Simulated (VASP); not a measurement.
# NbSnSe4 (P3m1) in VASP: relaxation of cell and atoms with PBE

Aim: the relaxation of cell and atoms of NbSnSe4 with PBE.

Program: VASP 6.6.1. These are calculated values, not measurements. Logs are shortened: lines on timing, memory, paths and dates and some standing lists are left out, and cuts for length are marked.

## Step 1: The cell of the first run

It takes space group P3m1 (No. 156, trigonal). Conventional cell: a = 3.620 Å, b = 3.620 Å, c = 12.900 Å, α = 90.00°, β = 90.00°, γ = 120.00°. Within 3.7 Å of Nb (site symmetry 3m) lie 6 Se at 2.69 Å and 6 Nb at 3.62 Å. Within 3.7 Å of Sn (site symmetry 3m) lie 6 Se at 2.62 Å and 6 Sn at 3.62 Å. Within 3.8 Å of Se (site symmetry 3m) lie 3 Sn at 2.62 Å and 12 Se at 3.62 to 3.80 Å. Se (site symmetry 3m) has 3 Sn at 2.62 Å and 12 Se at 3.62 to 3.80 Å within 3.8 Å. Se (site symmetry 3m) has 3 Nb at 2.69 Å and 10 Se at 3.38 to 3.80 Å within 3.8 Å. Se (site symmetry 3m) has 3 Nb at 2.69 Å and 10 Se at 3.38 to 3.80 Å within 3.8 Å.

## Step 2: Relaxation of cell and atoms, PBE

Input file INCAR:

```
PREC = Accurate ; ENCUT = 500
EDIFF = 1E-7 ; ISMEAR = 0
SIGMA = 0.15 ; LREAL = False
LASPH = True ; NELM = 120
ALGO = Normal ; ISIF = 3
LWAVE = False ; LCHARG = False
GGA = PE ; IBRION = 2
NSW = 36 ; EDIFFG = -0.08
GGA_COMPAT = False ; NELMIN = 4
```

Input file KPOINTS:

```
regular mesh
0
Gamma
  4 4 1
```

Input file POSCAR:

```
NbSnSe4
1.0
    3.6200000000      0.0000000000      0.0000000000
   -1.8100000000      3.1350119600      0.0000000000
    0.0000000000      0.0000000000     12.9000000000
Nb Sn Se
1 1 4
Direct
    0.3333333300      0.6666666700      0.0000000000
    0.0000000000      0.0000000000      0.5000000000
    0.6666666700      0.3333333300      0.6230000000
    0.3333333300      0.6666666700      0.3770000000
    0.0000000000      0.0000000000      0.8690000000
    0.0000000000      0.0000000000      0.1310000000
```

Potentials or basis: VASP PAW PBE potentials, release 64 (Nb_sv, Sn_d, Se).

Command:

```bash
cat potpaw_PBE.64/Nb_sv/POTCAR potpaw_PBE.64/Sn_d/POTCAR potpaw_PBE.64/Se/POTCAR > POTCAR
mpirun -np 1 vasp_std > vasp.out
```

OUTCAR:

```text
PREC = Accurate
   ENCUT = 500
   EDIFF = 1E-7
   ISMEAR = 0
   LREAL = False
   LASPH = True
   NELM = 120
   ISIF = 3
   GGA = PE
   IBRION = 2
   NSW = 36
   EDIFFG = -0.08
   NELMIN = 4

 ion  position               nearest neighbor table
   1  0.333  0.667  0.000-   5 2.69   6 2.69   5 2.69   6 2.69   5 2.69   6 2.69
   2  0.000  0.000  0.500-   3 2.62   4 2.62   4 2.62   3 2.62   3 2.62   4 2.62
   3  0.667  0.333  0.623-   2 2.62   2 2.62   2 2.62
   4  0.333  0.667  0.377-   2 2.62   2 2.62   2 2.62
   5  0.000  0.000  0.869-   1 2.69   1 2.69   1 2.69
   6  0.000  0.000  0.131-   1 2.69   1 2.69   1 2.69

  LATTYP: Found a hexagonal cell.
 ALAT       =     3.6200000000
 C/A-ratio  =     3.5635359116

  Lattice vectors:

 A1 = (   3.6200000000,   0.0000000000,   0.0000000000)
 A2 = (  -1.8100000000,   3.1350119600,   0.0000000000)
 A3 = (   0.0000000000,   0.0000000000,  12.9000000000)

Analysis of symmetry for initial positions (statically):
=====================================================================
 Subroutine PRICEL returns:
 Original cell was already a primitive cell.

 Routine SETGRP: Setting up the symmetry group for a
 hexagonal supercell.

 Subroutine GETGRP returns: Found  6 space group operations
 (whereof  6 operations were pure point group operations)
 out of a pool of 24 trial point group operations.

The static configuration has the point symmetry C_3v.

Analysis of symmetry for dynamics (positions and initial velocities):
=====================================================================
 Subroutine PRICEL returns:
 Original cell was already a primitive cell.

 Routine SETGRP: Setting up the symmetry group for a
 hexagonal supercell.

 Subroutine GETGRP returns: Found  6 space group operations
 (whereof  6 operations were pure point group operations)
 out of a pool of 24 trial point group operations.

The dynamic configuration has the point symmetry C_3v.

 Subroutine INISYM returns: Found  6 space group operations
 (whereof  6 operations are pure point group operations),
 and found     1 'primitive' translations

----------------------------------------------------------------------------------------

                                     Primitive cell

  volume of cell :     146.3988

  direct lattice vectors                    reciprocal lattice vectors
     3.620000000  0.000000000  0.000000000     0.276243094  0.159489025  0.000000000
[... 87 lines left out ...]
   EFERMI =   0.00;   METHOD = LEGACY
   ISMEAR =     0;   SIGMA  =   0.15  broadening in eV -4-tet -1-fermi 0-gaus
   EFERMI_NEDOS =   21; number of points for ismear=-14 and -15
   IALGO  =     38    algorithm
   IMIX   =      4    mixing-type and parameters
     AMIX     =   0.40;   BMIX     =  1.00
     AMIX_MAG =   1.60;   BMIX_MAG =  1.00
  volume/ion in A,a.u.               =      24.40       164.66
  Fermi-wavevector in a.u.,A,eV,Ry     =   1.151911  2.176797 18.053568  1.326900
  Thomas-Fermi vector in A             =   2.288566
   LORBIT       =      0    0 simple, 1 ext, 2 COOP (PROOUT), +10 PAW based schemes
   GGA     = PE    functional components
   LHFCALC =     F    Hartree Fock is set to
   AEXX    =    0.0000 exact exchange contribution
   IVDW    =     0    specifies the selected vdW correction
   LEPSILON=     F    determine dielectric tensor
   LRPA    =     F    only Hartree local field effects (RPA)
 conjugate gradient relaxation of ions
 non-spin polarized calculation
 Gauss-broadening in eV      SIGMA  =   0.15
  energy-cutoff  :      500.00
  volume of cell :      146.40
 maximum number of plane-waves:      3779
 NGX is ok and might be reduce to    28
   NGX = 13   NGY = 13   NGZ = 47

--------------------------------------- Ionic step        1  -------------------------------------------

 number of electron      51.0000007 magnetization

 Free energy of the ion-electron system (eV)
  ---------------------------------------------------
  ext. energy  EPLUGINS =         0.00000000
  ---------------------------------------------------
  free energy    TOTEN  =       -30.86062299 eV

  energy without entropy =      -30.78888069  energy(sigma->0) =      -30.82475184

------------------------ aborting loop because EDIFF is reached ----------------------------------------

  FORCE on cell =-STRESS in cart. coord.  units (eV):
  Direction    XX          YY          ZZ          XY          YZ          ZX
  --------------------------------------------------------------------------------------
  -------------------------------------------------------------------------------------
  Total        3.1834094      3.1834094      2.1322632      0.0000000      0.0000000      0.0000000
  in kB       34.8389925     34.8389925     23.3353283      0.0000000      0.0000000      0.0000000
  external PRESSURE =      31.0044378 kB  Pullay stress =       0.0000000 kB
[... 101 lines left out ...]
  FREE ENERGIE OF THE ION-ELECTRON SYSTEM (eV)
  ---------------------------------------------------
  free  energy   TOTEN  =       -30.9832640033 eV

  energy  without entropy=      -30.9064408897  energy(sigma->0) =      -30.94485245

 E-fermi :   4.1516     XC(G=0):  -9.3675

 val. band max:        4.1066891780   @ k =   0.2500   0.2500   0.0000
 cond. band min:       4.2077701506   @ k =   0.2500   0.0000   0.0000
 fundamental gap:      0.1010809726
 Fermi energy:         4.1516294971

 k-point     1 :       0.0000    0.0000    0.0000
  band No.  band energies     occupation
      1     -51.1447      2.00000
      2     -27.1754      2.00000
      3     -27.1291      2.00000
      4     -27.1291      2.00000
      5     -17.4759      2.00000
      6     -17.4759      2.00000
[... 121 lines left out ...]
     29       6.7212      0.00000
     30       7.0975      0.00000

[... ionic steps 4 to 15 ...]

--------------------------------------- Ionic step       16  -------------------------------------------

 number of electron      51.0000006 magnetization

------------------------ aborting loop because EDIFF is reached ----------------------------------------
[... 75 lines left out ...]
--------------------------------------- Ionic step       18  -------------------------------------------

 number of electron      51.0000006 magnetization

 Free energy of the ion-electron system (eV)
  ---------------------------------------------------
  ext. energy  EPLUGINS =         0.00000000
  ---------------------------------------------------
  free energy    TOTEN  =       -31.09645385 eV

  energy without entropy =      -31.02535760  energy(sigma->0) =      -31.06090573

 E-fermi :   3.6218     XC(G=0):  -9.0245

 val. band max:        3.5764191032   @ k =   0.2500   0.2500   0.0000
 cond. band min:       3.6811795029   @ k =   0.2500   0.0000   0.0000
 fundamental gap:      0.1047603997
 Fermi energy:         3.6218158693

 k-point     1 :       0.0000    0.0000    0.0000
  band No.  band energies     occupation
      1     -51.7116      2.00000
      2     -27.7370      2.00000
      3     -27.6930      2.00000
      4     -27.6930      2.00000
      5     -17.9759      2.00000
      6     -17.9759      2.00000
[... 154 lines left out ...]
  FREE ENERGIE OF THE ION-ELECTRON SYSTEM (eV)
  ---------------------------------------------------
  free  energy   TOTEN  =       -31.0964538540 eV

  energy  without entropy=      -31.0253575970  energy(sigma->0) =      -31.06090573

 reached required accuracy - stopping structural energy minimisation
```

It took 6.2 min on 1 thread of Intel Xeon Platinum 8488C (Sapphire Rapids), shared host; peak memory 0.27 GiB.

Results:

| Item | Value |
| --- | --- |
| Free energy | -31.0965 eV |
| Relaxed volume | 27.47 Å³/atom |
| Relaxed cell | a = 3.682 Å, b = 3.682 Å, c = 14.040 Å, α = 90.00°, β = 90.00°, γ = 120.00° |
| Space group after relaxing (to 0.1 Å) | P3m1 (No. 156) |
| Energy gained by relaxing | 39.3 meV/atom |
| Ionic steps | 18 |
| Pressure after relaxing | 0.2 GPa |
| Largest force after relaxing | 0.072 eV/Å |
| Band gap on the k mesh | zero (an odd number of electrons rules out a gap without spin polarisation) |

Forces on the atoms (eV/Å):
```
Nb   0.000  0.000 -0.008
Sn   0.000  0.000 -0.001
Se   0.000  0.000  0.065
Se   0.000  0.000 -0.072
Se   0.000  0.000  0.021
Se   0.000  0.000 -0.005
```

Step by step:
| step | energy change (eV) | largest force (eV/Å) | pressure (GPa) | volume (Å³) |
| --- | --- | --- | --- | --- |
| 1 | 0.0000 | 0.9820 | 3.10 | 146.40 |
| 2 | -0.1085 | 0.9574 | -2.40 | 156.63 |
| 3 | -0.1226 | 0.9084 | -1.15 | 153.90 |
| 4 | -0.1863 | 0.2599 | -0.12 | 153.27 |
| 5 | -0.1890 | 0.0869 | 0.16 | 153.11 |
| 6 | -0.1941 | 0.1071 | 0.08 | 153.61 |
| 7 | -0.1985 | 0.2799 | -0.11 | 154.75 |
| 8 | -0.2019 | 0.2532 | 0.08 | 154.90 |
| 9 | -0.2075 | 0.1706 | 0.68 | 155.34 |
| 10 | -0.2116 | 0.1649 | 0.54 | 156.10 |
| 11 | -0.2208 | 0.1461 | 0.13 | 158.38 |
| 12 | -0.2268 | 0.2514 | -0.59 | 162.99 |
| 13 | -0.2293 | 0.2351 | -0.47 | 163.67 |
| 14 | -0.2315 | 0.2113 | -0.28 | 164.64 |
| 15 | -0.2305 | 0.2123 | 0.11 | 166.59 |
| 16 | -0.2319 | 0.1918 | -0.14 | 165.34 |
| 17 | -0.2337 | 0.1416 | -0.03 | 165.19 |
| 18 | -0.2358 | 0.0723 | 0.23 | 164.85 |

Final structure:
```
CELL_PARAMETERS angstrom
3.68203 0.00000 0.00000
-1.84101 3.18873 0.00000
0.00000 0.00000 14.04022
ATOMIC_POSITIONS crystal
Nb 0.33333 0.66667 0.00069
Sn 0.00000 0.00000 0.49933
Se 0.66667 0.33333 0.61670
Se 0.33333 0.66667 0.38195
Se 0.00000 0.00000 0.88601
Se 0.00000 0.00000 0.11533
```

Levels at points of the mesh, in eV from the Fermi level:
```tsv
k point	band 21	band 22	band 23	band 24	band 25	band 26	band 27	band 28	band 29	band 30
(0.00, 0.00, 0.00)	-0.57	-0.54	-0.54	-0.15	-0.15	0.80	1.84	2.48	2.48	2.82
(0.50, 0.00, 0.00)	-2.43	-1.37	-1.24	-1.02	-0.63	-0.10	0.45	1.93	2.18	3.30
```

Caveat: the k points lie up to 0.49 Å⁻¹ apart in the final cell, too coarse for converged energies and pressures of a metal; spin-orbit coupling is left out, which moves the levels of the heavy elements; this functional lacks dispersion, which binds the layers, so the pressure and a relaxed spacing across them are unreliable; the relaxation stopped at a loose force limit of 0.08 eV/Å, so its end isn't a converged minimum.
